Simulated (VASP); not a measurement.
# Sn4Ge3 (R-3m) in VASP: single point with LDA

Aim: the single point of Sn4Ge3 with LDA.

Program: VASP 6.6.1. These are calculated values, not measurements. Logs are shortened: lines on timing, memory, paths and dates and some standing lists are left out, and cuts for length are marked.

### Step 1. The cell of the first run

Symmetry: R-3m, No. 166, trigonal system. The conventional cell has a = 4.030 Å, b = 4.030 Å, c = 35.534 Å, α = 90.00°, β = 90.00°, γ = 120.00°. Ge (site symmetry -3m) has 6 Sn at 2.88 Å within 3.8 Å. Within 3.8 Å of Ge (site symmetry 3m) lie 6 Sn at 2.88 Å. Within 3.8 Å of Sn (site symmetry 3m) lie 3 Sn at 2.88 Å and 3 Ge at 2.88 Å. Within 3.8 Å of Sn (site symmetry 3m) lie 6 Ge at 2.88 Å.

### Step 2. Single point, LDA

POSCAR reads:

```
Sn4Ge3
1.0
    0.6728290000     -3.9737950000      0.0000000000
    0.0000000000      2.0438530000     -3.4736740000
   12.0712060000      0.0000000000      0.0000000000
Ge Sn
3 4
Direct
    0.0000000000      0.0000000000      0.0000000000
    0.1428000000      0.5714000000      0.2858000000
    0.8572000000      0.4286000000      0.7142000000
    0.7142000000      0.8571000000      0.4287000000
    0.2858000000      0.1429000000      0.5713000000
    0.4286000000      0.7143000000      0.8571000000
    0.5714000000      0.2857000000      0.1429000000
```

INCAR.step1 reads:

```
SYSTEM = Sn4Ge3
ALGO     = Normal         ! electronic algorithm
EDIFF    = 1E-7           ! SCF threshold, eV
ENCUT    = 520            ! plane-wave cutoff, eV
GGA      = CA             ! functional
ISIF     = 2              ! what is computed and relaxed
ISMEAR   = -1             ! smearing method
KPAR     = 4            
LASPH    = .True.         ! aspherical terms in the spheres
LCHARG   = .True.         ! write CHGCAR
LREAL    = .False.        ! projectors in reciprocal space
LWAVE    = .False.        ! write WAVECAR
NBANDS   = 58             ! bands
NELM     = 100            ! most SCF steps
PREC     = Accurate       ! precision mode
SIGMA    = 0.0189         ! smearing width, eV
```

KPOINTS.step1 reads:

```
k-points
0
Gamma
  8 8 8
  0 0 0
```

INCAR.step2 reads:

```
SYSTEM = Sn4Ge3
ALGO     = Normal         ! electronic algorithm
EDIFF    = 1E-7           ! SCF threshold, eV
ENCUT    = 520            ! plane-wave cutoff, eV
GGA      = CA             ! functional
ICHARG   = 11             ! starting density
ISIF     = 2              ! what is computed and relaxed
ISMEAR   = -5             ! smearing method
KPAR     = 4            
LASPH    = .True.         ! aspherical terms in the spheres
LCHARG   = .False.        ! write CHGCAR
LORBIT   = 10             ! projections on sites
LREAL    = .False.        ! projectors in reciprocal space
LWAVE    = .False.        ! write WAVECAR
NBANDS   = 58             ! bands
NEDOS    = 2001           ! points of the DOS
NELM     = 100            ! most SCF steps
PREC     = Accurate       ! precision mode
SIGMA    = 0.0189         ! smearing width, eV
```

KPOINTS.step2 reads:

```
k-points
0
Gamma
  12 12 12
  0 0 0
```

Potentials or basis: VASP PAW LDA potentials, release 64 (Ge_d, Sn_d).

The run is started by

```console
> cat potpaw_LDA.64/Ge_d/POTCAR potpaw_LDA.64/Sn_d/POTCAR > POTCAR
> cp INCAR.step1 INCAR
> cp KPOINTS.step1 KPOINTS
> mpirun -np 4 vasp_std > vasp.out
> cp INCAR.step2 INCAR
> cp KPOINTS.step2 KPOINTS
> mpirun -np 4 vasp_std > vasp.out
```

OUTCAR:

```text
SYSTEM = Sn4Ge3
   EDIFF = 1E-7
   ENCUT = 520
   GGA = CA
   ICHARG = 11
   ISIF = 2
   ISMEAR = -5
   LASPH = .True.
   LORBIT = 10
   LREAL = .False.
   NELM = 100
   PREC = Accurate

 ion  position               nearest neighbor table
   1  0.000  0.000  0.000-   6 2.88   7 2.88   7 2.88   6 2.88   7 2.88   6 2.88
   2  0.143  0.571  0.286-   4 2.88   7 2.88   4 2.88   7 2.88   4 2.88   7 2.88
   3  0.857  0.429  0.714-   5 2.88   6 2.88   5 2.88   6 2.88   5 2.88   6 2.88
   4  0.714  0.857  0.429-   5 2.88   5 2.88   5 2.88   2 2.88   2 2.88   2 2.88
   5  0.286  0.143  0.571-   4 2.88   4 2.88   4 2.88   3 2.88   3 2.88   3 2.88
   6  0.429  0.714  0.857-   1 2.88   3 2.88   1 2.88   3 2.88   1 2.88   3 2.88
   7  0.571  0.286  0.143-   1 2.88   2 2.88   1 2.88   2 2.88   1 2.88   2 2.88

  LATTYP: Found a trigonal (rhomboedric) cell.
 ALAT       =    12.0712089459
 COS(alpha) =     0.9442614283

  Lattice vectors:

 A1 = (  11.3983770000,   1.9299420000,   3.4736740000)
 A2 = (  12.0712060000,  -0.0000000000,   0.0000000000)
 A3 = (  11.3983770000,   3.9737950000,   0.0000000000)

Analysis of symmetry for initial positions (statically):
=====================================================================
 Subroutine PRICEL returns:
 Original cell was already a primitive cell.

 Routine SETGRP: Setting up the symmetry group for a
 trigonal (rhombohedral) supercell.

 Subroutine GETGRP returns: Found 12 space group operations
 (whereof 12 operations were pure point group operations)
 out of a pool of 12 trial point group operations.

The static configuration has the point symmetry D_3d.

Analysis of symmetry for dynamics (positions and initial velocities):
=====================================================================
 Subroutine PRICEL returns:
 Original cell was already a primitive cell.

 Routine SETGRP: Setting up the symmetry group for a
 trigonal (rhombohedral) supercell.

 Subroutine GETGRP returns: Found 12 space group operations
 (whereof 12 operations were pure point group operations)
 out of a pool of 12 trial point group operations.

The dynamic configuration has the point symmetry D_3d.

 Subroutine INISYM returns: Found 12 space group operations
 (whereof 12 operations are pure point group operations),
 and found     1 'primitive' translations

[... 121 lines left out ...]
   ISMEAR =    -5;   SIGMA  =   0.02  broadening in eV -4-tet -1-fermi 0-gaus
   EFERMI_NEDOS =   21; number of points for ismear=-14 and -15
   IALGO  =     38    algorithm
   IMIX   =      4    mixing-type and parameters
     AMIX     =   0.40;   BMIX     =  1.00
     AMIX_MAG =   1.60;   BMIX_MAG =  1.00
  volume/ion in A,a.u.               =      23.80       160.64
  Fermi-wavevector in a.u.,A,eV,Ry     =   1.371624  2.591994 25.597360  1.881353
  Thomas-Fermi vector in A             =   2.497304
   LORBIT       =     10    0 simple, 1 ext, 2 COOP (PROOUT), +10 PAW based schemes
   GGA     = CA    functional components
   LHFCALC =     F    Hartree Fock is set to
   AEXX    =    0.0000 exact exchange contribution
   IVDW    =     0    specifies the selected vdW correction
   LEPSILON=     F    determine dielectric tensor
   LRPA    =     F    only Hartree local field effects (RPA)
 non-spin polarized calculation
 Fermi weights with tetrahedron method with Bloechl corrections
  energy-cutoff  :      520.00
  volume of cell :      166.63
 maximum number of plane-waves:      4532
 NGX is ok and might be reduce to    30

 number of electron      97.9999990 magnetization

 Free energy of the ion-electron system (eV)
  ---------------------------------------------------
  ext. energy  EPLUGINS =         0.00000000
  ---------------------------------------------------
  free energy    TOTEN  =       -32.59726901 eV

  energy without entropy =      -32.59726901  energy(sigma->0) =      -32.59726901

 E-fermi :   6.9882     XC(G=0): -10.8039

 val. band max:        7.3307354029   @ k =  -0.0000  -0.0000   0.1667
 cond. band min:       6.7968195747   @ k =  -0.3333   0.4167   0.0000
 fundamental gap:     -0.5339158282
 Fermi energy:         6.9881537428

 k-point     1 :       0.0000    0.0000    0.0000
  band No.  band energies     occupation
      1     -17.5459      2.00000
      2     -17.5459      2.00000
      3     -17.5452      2.00000
      4     -17.5452      2.00000
      5     -17.5267      2.00000
      6     -17.5267      2.00000
[... 1453 lines left out ...]
     57      12.0861      0.00000
     58      12.8295      0.00000

 [... further k-points ...]

------------------------ aborting loop because EDIFF is reached ----------------------------------------

  FORCE on cell =-STRESS in cart. coord.  units (eV):
  Direction    XX          YY          ZZ          XY          YZ          ZX
  --------------------------------------------------------------------------------------
  -------------------------------------------------------------------------------------
  Total       -1.6355145     -1.0199914     -1.0081156     -0.1072948     -0.0106906     -0.0631307
  in kB      -15.7260551     -9.8075810     -9.6933909     -1.0316776     -0.1027937     -0.6070243
  external PRESSURE =     -11.7423424 kB  Pullay stress =       0.0000000 kB

 VOLUME and BASIS-vectors are now :
 -----------------------------------------------------------------------------
  energy-cutoff  :      520.00
  volume of cell :      166.63
      direct lattice vectors                 reciprocal lattice vectors
     0.672829000 -3.973795000  0.000000000     0.000000000 -0.251648613 -0.148065930
     0.000000000  2.043853000 -3.473674000     0.000000000  0.000000000 -0.287879634
    12.071206000  0.000000000  0.000000000     0.082841764  0.014026476  0.008252949

 POSITION                                       TOTAL-FORCE (eV/Angst)
 -----------------------------------------------------------------------------------
      0.00000      0.00000      0.00000         0.000000     -0.000000      0.000000
      3.54603      0.60040     -1.98486         0.018702      0.003167      0.001863
      9.19800     -2.53034     -1.48882        -0.018702     -0.003167     -0.001863
      5.65546     -1.08630     -2.97729        -1.044087     -0.176782     -0.104016
      7.08857     -0.84364     -0.49639         1.044087      0.176782      0.104016
     10.63461     -0.24324     -2.48125         0.066009      0.011176      0.006576
      2.10943     -1.68670     -0.99243        -0.066009     -0.011176     -0.006576
 -----------------------------------------------------------------------------------
    total drift:                                0.000000      0.000000     -0.000000

  FREE ENERGIE OF THE ION-ELECTRON SYSTEM (eV)
  ---------------------------------------------------
  free  energy   TOTEN  =       -32.5972690134 eV

  energy  without entropy=      -32.5972690134  energy(sigma->0) =      -32.59726901

 total charge

# of ion       s       p       d       tot
------------------------------------------
    1        1.224   1.050  10.000  12.274
    2        1.228   1.043  10.001  12.272
    3        1.228   1.043  10.001  12.272
    4        1.226   1.119   9.994  12.338
    5        1.226   1.119   9.994  12.338
    6        1.232   1.023   9.988  12.244
    7        1.232   1.023   9.988  12.244
--------------------------------------------------
tot          8.595   7.420  69.967  85.982
```

OUTCAR.step1:

```text
SYSTEM = Sn4Ge3
   EDIFF = 1E-7
   ENCUT = 520
   GGA = CA
   ISIF = 2
[... 1706 lines left out ...]
      5.65546     -1.08630     -2.97729        -1.090195     -0.184589     -0.108609
      7.08857     -0.84364     -0.49639         1.090195      0.184589      0.108609
     10.63461     -0.24324     -2.48125         0.091736      0.015532      0.009139
      2.10943     -1.68670     -0.99243        -0.091736     -0.015532     -0.009139
 -----------------------------------------------------------------------------------
    total drift:                               -0.000000      0.000000      0.000000

  FREE ENERGIE OF THE ION-ELECTRON SYSTEM (eV)
  ---------------------------------------------------
  free  energy   TOTEN  =       -32.5912224208 eV

  energy  without entropy=      -32.5861030454  energy(sigma->0) =      -32.58866273
```

Run time: 11 min. Hardware: 4 MPI ranks of Oxide Virtual Turin-like, shared host; peak memory 1.2 GiB.

What came out:

- Valence electrons inside the program's atomic spheres: Ge 12.27; Sn 12.34, 12.24 (each value once)

Levels at points of the mesh, in eV from the Fermi level:
```csv
k point,band 45,band 46,band 47,band 48,band 49,band 50,band 51,band 52,band 53,band 54
"(0.00, 0.00, 0.00)",0.37,0.37,0.86,0.86,1.28,1.28,1.49,1.58,2.19,3.12
"(0.50, 0.00, 0.00)",-2.51,-2.25,-1.04,-1.04,-0.38,-0.38,0.00,0.15,2.11,2.63
"(0.00, 0.50, 0.00)",-2.48,-1.98,-1.90,-1.63,-1.52,0.26,0.55,1.12,1.14,3.14
"(0.00, 0.00, 0.50)",0.33,0.50,0.50,0.59,0.59,1.79,1.79,2.11,2.19,2.23
```

Caveat: spin-orbit coupling is left out, which moves the levels of the heavy elements.
